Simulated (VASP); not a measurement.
# Se (P3_121) in VASP: notebook

The runs below take Se through single point, relaxation of volume and atoms at fixed shape, with LDA.

Program: VASP 6.6.1. These are calculated values, not measurements. Logs are shortened: lines on timing, memory, paths and dates and some standing lists are left out, and cuts for length are marked.

### 1 The cell of the first run

It takes space group P3_121 (No. 152, trigonal). The conventional cell has a = 4.210 Å, b = 4.210 Å, c = 4.776 Å, α = 90.00°, β = 90.00°, γ = 120.00°. Within 3.3 Å of Se (site symmetry 2) lie 6 Se at 2.41 to 3.22 Å.

### 2 Single point, LDA

File INCAR:

```
PREC = Accurate
ENCUT = 500
EDIFF = 1E-6
ISMEAR = 1
SIGMA = 0.02
LREAL = F
LASPH = T
NELM = 120
ALGO = Normal
ISIF = 2
LWAVE = F
LCHARG = F
NBANDS = 16
GGA_COMPAT = F
```

File KPOINTS:

```
Automatic mesh
0
Gamma
  5 5 4
```

File POSCAR:

```
Se
1.0
    4.2098722158      0.0000000000      0.0000000000
   -2.1049361079      3.6458562856      0.0000000000
    0.0000000000      0.0000000000      4.7762409724
Se
3
Direct
    0.2475305513      0.0000000000      0.3333333333
    0.0000000000      0.2475305513      0.6666666667
    0.7524694487      0.7524694487      0.0000000000
```

Potentials or basis: VASP PAW LDA potentials, release 64 (Se).

Command:

```console
$ cat potpaw_LDA.64/Se/POTCAR > POTCAR
$ mpirun -np 1 vasp_std > vasp.out
```

OUTCAR:

```text
PREC = Accurate
   ENCUT = 500
   EDIFF = 1E-6
   ISMEAR = 1
   LREAL = F
   LASPH = T
   NELM = 120
   ISIF = 2

 ion  position               nearest neighbor table
   1  0.248  0.000  0.333-   3 2.41   2 2.41
   2  0.000  0.248  0.667-   3 2.41   1 2.41
   3  0.752  0.752  0.000-   1 2.41   2 2.41

  LATTYP: Found a hexagonal cell.
 ALAT       =     4.2098722158
 C/A-ratio  =     1.1345334793

  Lattice vectors:

 A1 = (   4.2098722158,   0.0000000000,   0.0000000000)
 A2 = (  -2.1049361079,   3.6458562856,   0.0000000000)
 A3 = (   0.0000000000,   0.0000000000,   4.7762409724)

Analysis of symmetry for initial positions (statically):
=====================================================================
 Subroutine PRICEL returns:
 Original cell was already a primitive cell.

 Routine SETGRP: Setting up the symmetry group for a
 hexagonal supercell.

 Subroutine GETGRP returns: Found  6 space group operations
 (whereof  2 operations were pure point group operations)
 out of a pool of 24 trial point group operations.

The static configuration has the point symmetry C_2 .
 The point group associated with its full space group is D_3 .

Analysis of symmetry for dynamics (positions and initial velocities):
=====================================================================
 Subroutine PRICEL returns:
 Original cell was already a primitive cell.

 Routine SETGRP: Setting up the symmetry group for a
 hexagonal supercell.

 Subroutine GETGRP returns: Found  6 space group operations
 (whereof  2 operations were pure point group operations)
 out of a pool of 24 trial point group operations.

The dynamic configuration has the point symmetry C_2 .
 The point group associated with its full space group is D_3 .

 Subroutine INISYM returns: Found  6 space group operations
 (whereof  2 operations are pure point group operations),
 and found     1 'primitive' translations

----------------------------------------------------------------------------------------

                                     Primitive cell

  volume of cell :      73.3086

  direct lattice vectors                    reciprocal lattice vectors
     4.209872216  0.000000000  0.000000000     0.237536901  0.137141994  0.000000000
    -2.104936108  3.645856286  0.000000000     0.000000000  0.274283988  0.000000000
     0.000000000  0.000000000  4.776240972     0.000000000  0.000000000  0.209369671

  length of vectors
     4.209872216  4.209872216  4.776240972     0.274283988  0.274283988  0.209369671

  position of ions in fractional coordinates (direct lattice)
     0.247530551  0.000000000  0.333333333
     1.000000000  0.247530551  0.666666667
     0.752469449  0.752469449  0.000000000

  ion indices of the primitive-cell ions
   primitive index   ion index
                 1           1
                 2           2
                 3           3

----------------------------------------------------------------------------------------

 KPOINTS: Automatic mesh

Automatic generation of k-mesh.
 Grid dimensions read from file:
 generate k-points for:    5    5    4

 Generating k-lattice:

  Cartesian coordinates                     Fractional coordinates (reciprocal lattice)
     0.047507380  0.027428399  0.000000000     0.200000000 -0.000000000  0.000000000
     0.000000000  0.054856798  0.000000000     0.000000000  0.200000000  0.000000000
     0.000000000  0.000000000  0.052342418     0.000000000  0.000000000  0.250000000

  Length of vectors
     0.054856798  0.054856798  0.052342418

  Shift w.r.t. Gamma in fractional coordinates (k-lattice)
     0.000000000  0.000000000  0.000000000

 Subroutine IBZKPT returns following result:
 ===========================================

 Found     17 irreducible k-points:

 Following reciprocal coordinates:
            Coordinates               Weight
  0.000000  0.000000  0.000000      1.000000
  0.200000  0.000000  0.000000      6.000000
  0.400000  0.000000  0.000000      6.000000
  0.200000  0.200000  0.000000      6.000000
  0.400000  0.200000  0.000000      6.000000
  0.000000  0.000000  0.250000      2.000000
[... 9 lines left out ...]
  0.200000  0.200000  0.500000      6.000000
  0.400000  0.200000  0.500000      6.000000
   k-points           NKPTS =     17   k-points in BZ     NKDIM =     17   number of bands    NBANDS=     16
   number of dos      NEDOS =    301   number of ions     NIONS =      3
   total plane-waves  NPLWV =  36864
   dimension x,y,z NGX =    32 NGY =   32 NGZ =   36
   dimension x,y,z NGXF=    64 NGYF=   64 NGZF=   72
   ions per type =               3
   NGX,Y,Z   is equivalent  to a cutoff of  12.64, 12.64, 12.53 a.u.
   NGXF,Y,Z  is equivalent  to a cutoff of  25.27, 25.27, 25.06 a.u.
 SYSTEM =  unknown system
   PREC   = accura    normal or accurate (medium, high low for compatibility)
   ISTART =      0    job   : 0-new  1-cont  2-samecut
   ICHARG =      2    charge: 1-file 2-atom 10-const
   ISPIN  =      1    spin polarized calculation?
   LNONCOLLINEAR =      F non collinear calculations
   LSORBIT =      F    spin-orbit coupling
   LASPH  =      T    aspherical Exc in radial PAW
   ENCUT  =  500.0 eV  36.75 Ry    6.06 a.u.   7.68  7.68  8.71*2*pi/ulx,y,z
   NELM   =    120;   NELMIN=  2; NELMDL= -5     # of ELM steps
   EDIFF  = 0.1E-05   stopping-criterion for ELM
   LREAL  =      F    real-space projection
[... 7 lines left out ...]
   TEBEG  =    0.0;   TEEND  =   0.0 temperature during run
   PSTRESS=    0.0 pullay stress
   NELECT =      18.0000    total number of electrons
   NUPDOWN=      -1.0000    fix difference up-down
   EMIN   =  10.00;   EMAX   =-10.00  energy-range for DOS
   EFERMI =   0.00;   METHOD = LEGACY
   ISMEAR =     1;   SIGMA  =   0.02  broadening in eV -4-tet -1-fermi 0-gaus
   EFERMI_NEDOS =   21; number of points for ismear=-14 and -15
   IALGO  =     38    algorithm
   IMIX   =      4    mixing-type and parameters
     AMIX     =   0.40;   BMIX     =  1.00
     AMIX_MAG =   1.60;   BMIX_MAG =  1.00
  volume/ion in A,a.u.               =      24.44       164.90
  Fermi-wavevector in a.u.,A,eV,Ry     =   1.025134  1.937223 14.298367  1.050900
  Thomas-Fermi vector in A             =   2.158958
   LORBIT       =      0    0 simple, 1 ext, 2 COOP (PROOUT), +10 PAW based schemes
   GGA     = CA    functional components
   LHFCALC =     F    Hartree Fock is set to
   AEXX    =    0.0000 exact exchange contribution
   IVDW    =     0    specifies the selected vdW correction
   LEPSILON=     F    determine dielectric tensor
   LRPA    =     F    only Hartree local field effects (RPA)
 non-spin polarized calculation
 Methfessel and Paxton  Order N= 1 SIGMA  =   0.02
  energy-cutoff  :      500.00
  volume of cell :       73.31
 maximum number of plane-waves:      1895
 NGX is ok and might be reduce to    32

 number of electron      17.9999999 magnetization

 Free energy of the ion-electron system (eV)
  ---------------------------------------------------
  ext. energy  EPLUGINS =         0.00000000
  ---------------------------------------------------
  free energy    TOTEN  =       -12.38894871 eV

  energy without entropy =      -12.38901828  energy(sigma->0) =      -12.38897190

 E-fermi :   3.9211     XC(G=0):  -9.7084

 val. band max:        3.9042558576   @ k =   0.4000   0.2000   0.5000
 cond. band min:       4.3081853632   @ k =   0.0000   0.0000   0.5000
 fundamental gap:      0.4039295056
 Fermi energy:         3.9210935019

 k-point     1 :       0.0000    0.0000    0.0000
  band No.  band energies     occupation
      1     -12.4114      2.00000
      2      -8.0251      2.00000
      3      -8.0251      2.00000
      4      -0.4323      2.00000
      5       0.0137      2.00000
      6       0.0137      2.00000
[... 8 lines left out ...]
     15      10.4173      0.00000
     16      12.1129      0.00000

 k-point     2 :       0.2000    0.0000    0.0000
  band No.  band energies     occupation
      1     -12.1864      2.00000
      2      -8.2435      2.00000
      3      -8.0141      2.00000
      4      -1.2486      2.00000
      5      -0.6046      2.00000
      6      -0.2176      2.00000
[... 8 lines left out ...]
     15      11.4587      0.00000
     16      12.3497      0.00000

 k-point     3 :       0.4000    0.0000    0.0000
  band No.  band energies     occupation
      1     -11.7169      2.00000
      2      -8.7763      2.00000
      3      -7.9924      2.00000
      4      -1.6042      2.00000
      5      -1.1632      2.00000
      6      -0.3557      2.00000
[... 8 lines left out ...]
     15      12.7958      0.00000
     16      13.8054      0.00000

 k-point     4 :       0.2000    0.2000    0.0000
  band No.  band energies     occupation
      1     -11.8261      2.00000
      2      -8.5311      2.00000
      3      -8.1296      2.00000
      4      -1.4662      2.00000
      5      -1.3517      2.00000
      6       0.0375      2.00000
[... 8 lines left out ...]
     15      12.3613      0.00000
     16      13.4538      0.00000
[... 191 lines left out ...]
 k-point    15 :       0.4000    0.0000    0.5000
  band No.  band energies     occupation
      1     -10.7552      2.00000
      2     -10.5386      2.00000
      3      -7.2141      2.00000
      4      -2.4708      2.00000
      5      -0.7398      2.00000
      6      -0.6551      2.00000
[... 8 lines left out ...]
     15      12.3978      0.00000
     16      13.3641      0.00000

 k-point    16 :       0.2000    0.2000    0.5000
  band No.  band energies     occupation
      1     -10.7822      2.00000
      2     -10.6668      2.00000
      3      -7.0023      2.00000
      4      -2.0184      2.00000
      5      -1.1847      2.00000
      6      -0.9170      2.00000
[... 8 lines left out ...]
     15      12.2034      0.00000
     16      12.6940      0.00000

 k-point    17 :       0.4000    0.2000    0.5000
  band No.  band energies     occupation
      1     -10.6027      2.00000
      2     -10.4526      2.00000
      3      -7.4389      2.00000
      4      -2.4542      2.00000
      5      -1.5293      2.00000
      6      -1.4996      2.00000
[... 8 lines left out ...]
     15      12.7876      0.00000
     16      12.8301      0.00000

------------------------ aborting loop because EDIFF is reached ----------------------------------------

  FORCE on cell =-STRESS in cart. coord.  units (eV):
  Direction    XX          YY          ZZ          XY          YZ          ZX
  --------------------------------------------------------------------------------------
  -------------------------------------------------------------------------------------
  Total       -0.5134084     -0.5134084      1.2848048      0.0000000      0.0000000      0.0000000
  in kB      -11.2206717    -11.2206717     28.0797384      0.0000000      0.0000000      0.0000000
  external PRESSURE =       1.8794650 kB  Pullay stress =       0.0000000 kB

 VOLUME and BASIS-vectors are now :
 -----------------------------------------------------------------------------
  energy-cutoff  :      500.00
  volume of cell :       73.31
      direct lattice vectors                 reciprocal lattice vectors
     4.209872216  0.000000000  0.000000000     0.237536901  0.137141994  0.000000000
    -2.104936108  3.645856286  0.000000000     0.000000000  0.274283988  0.000000000
     0.000000000  0.000000000  4.776240972     0.000000000  0.000000000  0.209369671

 POSITION                                       TOTAL-FORCE (eV/Angst)
 -----------------------------------------------------------------------------------
      1.04207      0.00000      1.59208         0.013786      0.000000      0.000000
     -0.52104      0.90246      3.18416        -0.006893      0.011939     -0.000000
      1.58390      2.74340      0.00000        -0.006893     -0.011939     -0.000000
 -----------------------------------------------------------------------------------
    total drift:                                0.000000      0.000000     -0.000000

  FREE ENERGIE OF THE ION-ELECTRON SYSTEM (eV)
  ---------------------------------------------------
  free  energy   TOTEN  =       -12.3889487069 eV

  energy  without entropy=      -12.3890182817  energy(sigma->0) =      -12.38897190
```

Run time: 9.1 s. Hardware: 1 thread of Intel Xeon 8481C, shared host; peak memory 0.16 GiB.

Results:

```yaml
Free_energy: -12.3889 eV
Pressure: 0.2 GPa
Largest_force: 0.014 eV/Å
Band_gap_on_the_k_mesh: 0.40 eV (least direct gap 1.44 eV)
```

Forces in eV/Å, atoms in the order of the input:
```
Se   0.014  0.000  0.000
Se  -0.007  0.012  0.000
Se  -0.007 -0.012  0.000
```

Stress tensor (GPa, compression positive):
```
-1.12  0.00  0.00
 0.00 -1.12  0.00
 0.00  0.00  2.81
```

A k mesh can miss the band edges. Expect the measured gap to be larger: semilocal functionals such as LDA lack the derivative discontinuity.

### 3 Relaxation of volume and atoms at fixed shape, LDA

This run uses another cell than the first one, of 27.26 Å³/atom.

File INCAR:

```
SYSTEM = Se
PREC     = Accurate       ! precision mode
ENCUT    = 500            ! plane-wave cutoff, eV
EDIFF    = 1E-7           ! SCF threshold, eV
ISMEAR   = 1              ! smearing method
SIGMA    = 0.02           ! smearing width, eV
LREAL    = .False.        ! projectors in reciprocal space
LASPH    = .True.         ! aspherical terms in the spheres
NELM     = 120            ! most SCF steps
ALGO     = Normal         ! electronic algorithm
ISIF     = 8              ! what is computed and relaxed
LWAVE    = .False.        ! write WAVECAR
LCHARG   = .False.        ! write CHGCAR
GGA      = CA             ! functional
IBRION   = 2              ! ionic algorithm
NSW      = 80             ! ionic steps
EDIFFG   = -0.03          ! ionic threshold
GGA_COMPAT= .False.      
NELMIN   = 4
```

File KPOINTS:

```
Automatic mesh
0
Gamma
  5 5 4
  0 0 0
```

File POSCAR:

```
Se
1.0
    4.3662000000      0.0000000000      0.0000000000
   -2.1831000000      3.7812400000      0.0000000000
    0.0000000000      0.0000000000      4.9536000000
Se
3
Direct
    0.2254000000      0.0000000000      0.3333333333
    0.0000000000      0.2254000000      0.6666666667
    0.7746000000      0.7746000000      0.0000000000
```

Potentials or basis: VASP PAW LDA potentials, release 64 (Se).

Command:

```console
$ cat potpaw_LDA.64/Se/POTCAR > POTCAR
$ mpirun -np 1 vasp_std > vasp.out
```

Wall time 91 s (1 thread of Intel Xeon 8481C, shared host); peak memory 0.16 GiB.

It converged, with:

```
Free energy                           : -12.3894 eV
Relaxed volume                        : 24.55 Å³/atom
Relaxed cell                          : a = 4.217 Å, b = 4.217 Å, c = 4.784 Å, α = 90.00°, β = 90.00°, γ = 120.00°
Space group after relaxing (to 0.1 Å) : P3_121 (No. 152)
Energy gained by relaxing             : 22.4 meV/atom
Ionic steps                           : 10
Pressure after relaxing               : 0.0 GPa
Band gap on the k mesh                : 0.43 eV (least direct gap 1.43 eV)
```

Stress tensor (GPa, compression positive):
```
-1.28  0.00  0.00
 0.00 -1.28  0.00
 0.00  0.00  2.53
```

The path:
```tsv
step	energy change (eV)	largest force (eV/Å)	pressure (GPa)	volume (Å³)
1	0.0000	0.2659	-1.06	81.78
2	-0.0208	0.3375	-0.32	79.66
3	-0.0379	0.5061	1.67	75.28
4	-0.0461	0.4268	1.46	74.92
5	-0.0619	0.2130	0.92	73.83
6	-0.0605	0.1192	0.20	71.69
7	-0.0662	0.0383	0.52	72.78
8	-0.0662	0.0475	0.54	72.84
9	-0.0669	0.0259	0.29	73.20
10	-0.0672	0.0006	-0.01	73.66
```

Final structure:
```yaml
crystal:
  lattice:
    - [4.21659, 0.00000, 0.00000]
    - [-2.10829, 3.65167, 0.00000]
    - [0.00000, 0.00000, 4.78386]
  atoms:
    - { symbol: Se, position: [0.24698, 0.00000, 0.33333] }
    - { symbol: Se, position: [0.00000, 0.24698, 0.66667] }
    - { symbol: Se, position: [0.75302, 0.75302, 0.00000] }
```

Levels at points of the mesh, in eV from the valence-band top:
| k point | band 5 | band 6 | band 7 | band 8 | band 9 | band 10 | band 11 | band 12 | band 13 |
| --- | --- | --- | --- | --- | --- | --- | --- | --- | --- |
| (0.00, 0.00, 0.00) | -3.88 | -3.88 | -2.32 | -2.32 | -0.80 | 1.50 | 1.54 | 1.54 | 6.22 |
| (0.00, 0.00, 0.50) | -3.65 | -3.65 | -1.90 | -1.90 | -1.34 | 0.43 | 0.43 | 0.89 | 6.09 |

A k mesh can miss the band edges. Zero-point motion and thermal expansion aren't in these numbers.
